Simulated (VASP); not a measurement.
# Al2Cu (P4/mmm) in VASP: further runs, part 2 of 2

VASP 6.6.1. Earlier steps stand in the parts before.

### Step 3. Single point, LDA

File INCAR:

```
SYSTEM = Al2Cu
PREC = Accurate
ENCUT = 520
EDIFF = 1E-7
ISMEAR = -1
SIGMA = 0.15
LREAL = .False.
LASPH = .True.
NELM = 80
ALGO = Fast
ISIF = 2
LWAVE = .False.
LCHARG = .True.
LELF = .True.
LVHAR = .True.
NBANDS = 16
```

File KPOINTS:

```
Automatic mesh
0
Gamma
  14 14 20
  0 0 0
```

File POSCAR:

```
Al2Cu
1.0
    4.0524847807      0.0000000000      0.0000000000
    0.0000000000      4.0524847807      0.0000000000
    0.0000000000      0.0000000000      2.8114471173
Al Cu
2 1
Direct
    0.5000000000      0.0000000000      0.5000000000
    0.0000000000      0.5000000000      0.5000000000
    0.0000000000      0.0000000000      0.0000000000
```

Potentials or basis: VASP PAW LDA potentials, release 64 (Al, Cu).

On the command line:

```
$ cat potpaw_LDA.64/Al/POTCAR potpaw_LDA.64/Cu/POTCAR > POTCAR
$ mpirun -np 1 vasp_std > vasp.out
```

OUTCAR:

```text
SYSTEM = Al2Cu
   PREC = Accurate
   ENCUT = 520
   EDIFF = 1E-7
   ISMEAR = -1
   LREAL = .False.
   LASPH = .True.
   NELM = 80
   ISIF = 2

 ion  position               nearest neighbor table
   1  0.500  0.000  0.500-   3 2.47   3 2.47   3 2.47   3 2.47   2 2.87   2 2.87   2 2.87   2 2.87

   2  0.000  0.500  0.500-   3 2.47   3 2.47   3 2.47   3 2.47   1 2.87   1 2.87   1 2.87   1 2.87

   3  0.000  0.000  0.000-   1 2.47   2 2.47   1 2.47   2 2.47   2 2.47   2 2.47   1 2.47   1 2.47

  LATTYP: Found a simple tetragonal cell.
 ALAT       =     4.0524847807
 C/A-ratio  =     0.6937588343

  Lattice vectors:

 A1 = (   4.0524847807,   0.0000000000,   0.0000000000)
 A2 = (   0.0000000000,   4.0524847807,   0.0000000000)
 A3 = (   0.0000000000,   0.0000000000,   2.8114471173)

Analysis of symmetry for initial positions (statically):
=====================================================================
 Subroutine PRICEL returns:
 Original cell was already a primitive cell.

 Routine SETGRP: Setting up the symmetry group for a
 simple tetragonal supercell.

 Subroutine GETGRP returns: Found 16 space group operations
 (whereof 16 operations were pure point group operations)
 out of a pool of 16 trial point group operations.

The static configuration has the point symmetry D_4h.

Analysis of symmetry for dynamics (positions and initial velocities):
=====================================================================
 Subroutine PRICEL returns:
 Original cell was already a primitive cell.

 Routine SETGRP: Setting up the symmetry group for a
 simple tetragonal supercell.

 Subroutine GETGRP returns: Found 16 space group operations
 (whereof 16 operations were pure point group operations)
 out of a pool of 16 trial point group operations.

The dynamic configuration has the point symmetry D_4h.

[... 117 lines left out ...]
   IALGO  =     68    algorithm
   IMIX   =      4    mixing-type and parameters
     AMIX     =   0.40;   BMIX     =  1.00
     AMIX_MAG =   1.60;   BMIX_MAG =  1.00
  volume/ion in A,a.u.               =      15.39       103.86
  Fermi-wavevector in a.u.,A,eV,Ry     =   1.173366  2.217341 18.732341  1.376788
  Thomas-Fermi vector in A             =   2.309780
   LORBIT       =      0    0 simple, 1 ext, 2 COOP (PROOUT), +10 PAW based schemes
   GGA     = CA    functional components
   LHFCALC =     F    Hartree Fock is set to
   AEXX    =    0.0000 exact exchange contribution
   IVDW    =     0    specifies the selected vdW correction
   LEPSILON=     F    determine dielectric tensor
   LRPA    =     F    only Hartree local field effects (RPA)
 non-spin polarized calculation
 RMM-DIIS sequential band-by-band and
  energy-cutoff  :      520.00
  volume of cell :       46.17
 maximum number of plane-waves:      1270
   NGX = 15   NGY = 15   NGZ = 11

 number of electron      17.0000001 magnetization

 Free energy of the ion-electron system (eV)
  ---------------------------------------------------
  ext. energy  EPLUGINS =         0.00000000
  ---------------------------------------------------
  free energy    TOTEN  =       -13.25988015 eV

  energy without entropy =      -13.19518270  energy(sigma->0) =      -13.22753143

 E-fermi :   7.4969     XC(G=0): -10.8083

 val. band max:        7.4584140864   @ k =   0.5000   0.0714   0.2500
 cond. band min:       7.5005853015   @ k =   0.4286   0.1429   0.1000
 fundamental gap:      0.0421712151
 Fermi energy:         7.4969121871

 k-point     1 :       0.0000    0.0000    0.0000
  band No.  band energies     occupation
      1      -3.3663      2.00000
      2       1.7698      2.00000
      3       2.2709      2.00000
      4       2.9855      2.00000
      5       3.2181      2.00000
      6       3.2181      2.00000
[... 433 lines left out ...]
      3       1.9911      2.00000
      4       2.6184      2.00000
      5       3.0349      2.00000
      6       3.1981      2.00000
[... 8 lines left out ...]
     15      18.3027      0.00000
     16      19.7760      0.00000

 [... further k-points ...]

------------------------ aborting loop because EDIFF is reached ----------------------------------------

  FORCE on cell =-STRESS in cart. coord.  units (eV):
  Direction    XX          YY          ZZ          XY          YZ          ZX
  --------------------------------------------------------------------------------------
  -------------------------------------------------------------------------------------
  Total        0.0996564      0.0996564      0.0931429      0.0000000      0.0000000      0.0000000
  in kB        3.4581433      3.4581433      3.2321215      0.0000000      0.0000000      0.0000000
  external PRESSURE =       3.3828027 kB  Pullay stress =       0.0000000 kB

 VOLUME and BASIS-vectors are now :
 -----------------------------------------------------------------------------
  energy-cutoff  :      520.00
  volume of cell :       46.17
      direct lattice vectors                 reciprocal lattice vectors
     4.052484781  0.000000000  0.000000000     0.246762185  0.000000000  0.000000000
     0.000000000  4.052484781  0.000000000     0.000000000  0.246762185  0.000000000
     0.000000000  0.000000000  2.811447117     0.000000000  0.000000000  0.355688711

 POSITION                                       TOTAL-FORCE (eV/Angst)
 -----------------------------------------------------------------------------------
      2.02624      0.00000      1.40572         0.000000      0.000000      0.000000
      0.00000      2.02624      1.40572         0.000000      0.000000      0.000000
      0.00000      0.00000      0.00000         0.000000      0.000000      0.000000
 -----------------------------------------------------------------------------------
    total drift:                               -0.000000     -0.000000      0.000000

  FREE ENERGIE OF THE ION-ELECTRON SYSTEM (eV)
  ---------------------------------------------------
  free  energy   TOTEN  =       -13.2598801532 eV

  energy  without entropy=      -13.1951827026  energy(sigma->0) =      -13.22753143
```

stdout:

```text
POSCAR found type information on POSCAR AlCu
 POSCAR found :  2 types and       3 ions
 scaLAPACK will be used
 LDA part: xc-table for (Slater(with rela. corr.)+CA(PZ))
 , standard interpolation
 POSCAR, INCAR and KPOINTS ok, starting setup
 FFT: planning ... GRIDC
 FFT: planning ... GRID_SOFT
 FFT: planning ... GRID
 WAVECAR not read
 entering main loop
WARNING in EDDRMM: call to ZHEGV failed, returncode =   6  3     16
WARNING in EDDRMM: call to ZHEGV failed, returncode =   6  3     15
WARNING in EDDRMM: call to ZHEGV failed, returncode =   8  4     16
WARNING in EDDRMM: call to ZHEGV failed, returncode =   6  3     13
WARNING in EDDRMM: call to ZHEGV failed, returncode =   8  4     15
```

Wall time 13 min (1 thread of Intel Xeon 8259CL, shared host); peak memory 0.34 GiB.

What came out:

| Item | Value |
| --- | --- |
| Free energy | -13.2599 eV |
| Pressure | 0.3 GPa |
| Band gap on the k mesh | zero (an odd number of electrons rules out a gap without spin polarisation) |

Levels at points of the mesh, in eV from the Fermi level:
```
           k point  band 7  band 8  band 9  band 10  band 11  band 12
(0.00, 0.00, 0.00)   -2.53   -2.53   -0.08     0.83     6.21     6.21
(0.50, 0.00, 0.00)   -4.27   -1.20    1.56     1.70     1.94     7.92
(0.50, 0.50, 0.00)   -4.30   -4.30   -2.53     8.66     8.66     9.82
(0.00, 0.00, 0.50)   -3.10    2.55    2.72     2.72     2.74     2.74
(0.50, 0.00, 0.50)   -3.17   -2.51   -1.65     3.80     4.00     4.60
(0.50, 0.50, 0.50)   -2.36   -2.36   -0.84    -0.83     0.10     0.10
```

### Step 4. Relaxation of cell and atoms, LDA

File INCAR:

```
ALGO = Fast
EDIFF = 1E-6
EDIFFG = -0.001
ENCUT = 600
IBRION = 2
ISIF = 3
ISMEAR = -1
LASPH = T
LCHARG = F
LREAL = F
LWAVE = F
NELM = 80
NSW = 80
PREC = Accurate
SIGMA = 0.15
```

File KPOINTS:

```
k-points
0
Gamma
  14 14 20
```

File POSCAR:

```
Al2Cu
1.0
    4.0513353974      0.0000000000      0.0000000000
    0.0000000000      4.0513353974      0.0000000000
    0.0000000000      0.0000000000      2.8081721725
Al Cu
2 1
Direct
    0.5000000000      0.0000000000      0.5000000000
    0.0000000000      0.5000000000      0.5000000000
    0.0000000000      0.0000000000      0.0000000000
```

On the command line:

```
$ cat potpaw_LDA.64/Al/POTCAR potpaw_LDA.64/Cu/POTCAR > POTCAR
$ mpirun -np 1 vasp_std > vasp.out
```

Wall time 57 min (1 thread of Intel Xeon 8259CL, shared host); peak memory 0.38 GiB.

It converged, with:

```
Free energy                           : -13.2602 eV
Relaxed volume                        : 15.43 Å³/atom
Relaxed cell                          : a = 4.057 Å, b = 4.057 Å, c = 2.813 Å, α = 90.00°, β = 90.00°, γ = 90.00°
Space group after relaxing (to 0.1 Å) : P4/mmm (No. 123)
Energy gained by relaxing             : 0.1 meV/atom
Ionic steps                           : 46
Pressure after relaxing               : 0.0 GPa
Band gap on the k mesh                : zero (an odd number of electrons rules out a gap without spin polarisation)
```

The path:
| step | energy change (eV) | largest force (eV/Å) | pressure (GPa) | volume (Å³) |
| --- | --- | --- | --- | --- |
| 1 | 0.0000 | 0.0000 | 0.65 | 46.09 |
| 3 | -0.0003 | 0.0000 | 0.01 | 46.31 |
| 5 | -0.0003 | 0.0000 | 0.17 | 46.27 |
| 7 | -0.0003 | 0.0000 | -0.06 | 46.31 |
| 9 | -0.0003 | 0.0000 | 0.05 | 46.30 |
| 11 | -0.0003 | 0.0000 | 0.27 | 46.30 |
| 13 | -0.0003 | 0.0000 | 0.07 | 46.30 |
| 15 | -0.0003 | 0.0000 | 0.03 | 46.30 |
| 17 | -0.0003 | 0.0000 | 0.02 | 46.30 |
| 19 | -0.0003 | 0.0000 | 0.02 | 46.30 |
| 21 | -0.0003 | 0.0000 | 0.03 | 46.30 |
| 23 | -0.0003 | 0.0000 | 0.02 | 46.30 |
| 25 | -0.0003 | 0.0000 | 0.02 | 46.30 |
| 27 | -0.0003 | 0.0000 | 0.02 | 46.30 |
| 29 | -0.0003 | 0.0000 | 0.01 | 46.30 |
| 31 | -0.0003 | 0.0000 | 0.01 | 46.30 |
| 33 | -0.0003 | 0.0000 | -0.01 | 46.30 |
| 35 | -0.0003 | 0.0000 | 0.01 | 46.30 |
| 37 | -0.0003 | 0.0000 | -0.02 | 46.30 |
| 39 | -0.0003 | 0.0000 | 0.02 | 46.30 |
| 41 | -0.0003 | 0.0000 | 0.05 | 46.30 |
| 43 | -0.0003 | 0.0000 | 0.02 | 46.30 |
| 45 | -0.0003 | 0.0000 | 0.01 | 46.30 |
| 46 | -0.0003 | 0.0000 | 0.00 | 46.30 |

Final structure:
```
Al Cu
1.0
     4.05709    0.00000    0.00000
     0.00000    4.05709    0.00000
     0.00000    0.00000    2.81307
Al Cu
2 1
Direct
  0.50000 0.00000 0.50000
  0.00000 0.50000 0.50000
  0.00000 0.00000 0.00000
```

Levels at points of the mesh, in eV from the Fermi level:
| k point | band 6 | band 7 | band 8 | band 9 | band 10 | band 11 | band 12 |
| --- | --- | --- | --- | --- | --- | --- | --- |
| (0.00, 0.00, 0.00) | -4.27 | -2.52 | -2.52 | -0.10 | 0.83 | 6.19 | 6.19 |
| (0.50, 0.00, 0.00) | -4.29 | -4.26 | -1.20 | 1.55 | 1.69 | 1.92 | 7.92 |
| (0.50, 0.50, 0.00) | -4.46 | -4.29 | -4.29 | -2.53 | 8.65 | 8.65 | 9.81 |
| (0.00, 0.00, 0.50) | -4.30 | -3.09 | 2.54 | 2.71 | 2.71 | 2.74 | 2.74 |
| (0.50, 0.00, 0.50) | -4.37 | -3.16 | -2.51 | -1.65 | 3.80 | 4.00 | 4.59 |
| (0.50, 0.50, 0.50) | -3.54 | -2.35 | -2.35 | -0.83 | -0.82 | 0.09 | 0.09 |

Caveat: the highest band is partly filled, so the run has too few bands.

### Step 5. Overview

```csv
task,cell,cutoff (eV),smearing,gap on the mesh (eV),pressure (GPa)
single point,"a = 4.051, b = 4.051, c = 2.808 Å, 3 atoms",520,gaussian 0.1 eV,none,-0.1
single point,"a = 4.052, b = 4.052, c = 2.811 Å, 3 atoms",520,fermi-dirac 0.15 eV,none,0.3
relaxation of cell and atoms,"relaxed from a = 4.051, b = 4.051, c = 2.808 Å, 3 atoms",600,fermi-dirac 0.15 eV,none,0.0
```

Alike in all rows: level LDA; potentials or basis VASP PAW LDA potentials, release 64 (Al, Cu); no spin polarisation; k mesh 14 × 14 × 20.

Caveats: the highest band is partly filled, so the run has too few bands (at least some runs).

Total energies depend on the potentials used, so only differences within one code and one set of settings carry meaning.

The gap in the log of VASP goes by the Fermi energy; the results here count the filled bands.